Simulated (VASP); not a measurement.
ZnO (wurtzite type):

```
Zn O
1.0
     3.05507    0.00000    0.00000
    -1.52753    2.64576    0.00000
     0.00000    0.00000    4.97976
Zn O
2 2
Direct
  0.33333 0.66667 0.00000
  0.66667 0.33333 0.50000
  0.33333 0.66667 0.37600
  0.66667 0.33333 0.87600
```

* Program: VASP 6.6.1
* Task: relaxation of cell and atoms
* Functional: PBE
* Potentials or basis: VASP PAW PBE potentials, release 64 (Zn, O)
* Cutoff: 600 eV
* k mesh: 12 × 12 × 7
* Occupations: fermi-dirac, width 0.02 eV
* Spin: no spin polarisation

At the start: pressure 42.9 GPa; volume 10.06 Å³/atom.

Where does the relaxation end?

Over 9 steps the energy falls by 259.8 meV/atom and the volume is 12.41 Å³/atom (+23.3 %); space group P6_3mc (No. 186, to 0.1 Å) before and after.

The path:
```tsv
step	energy change (eV)	largest force (eV/Å)	pressure (GPa)	volume (Å³)
1	0.0000	0.0313	42.85	40.25
2	-0.5991	0.0501	-14.66	58.05
3	-1.0382	0.0411	-0.11	49.69
4	-1.0381	0.0404	0.39	49.49
5	-1.0384	0.0304	0.40	49.49
6	-1.0391	0.0012	0.35	49.51
7	-1.0392	0.0101	0.35	49.51
8	-1.0391	0.0081	-0.50	49.83
9	-1.0394	0.0020	-0.02	49.65
```

Final structure:
```
CELL_PARAMETERS angstrom
3.28665 0.00000 0.00000
-1.64332 2.84632 0.00000
0.00000 0.00000 5.30713
ATOMIC_POSITIONS crystal
Zn 0.33333 0.66667 0.99849
Zn 0.66667 0.33333 0.49849
O 0.33333 0.66667 0.37751
O 0.66667 0.33333 0.87751
```

Caveat: the volume moved by over 15 % at a fixed basis, so the end points are rough.

The PBE cell relaxation behind this (4 atoms in its input) took 7 min of wall time on one MPI rank of Intel Xeon 6975P-C (Granite Rapids). Command: `mpirun -np 1 vasp_std > vasp.out`. The host was shared, so the time is rough.
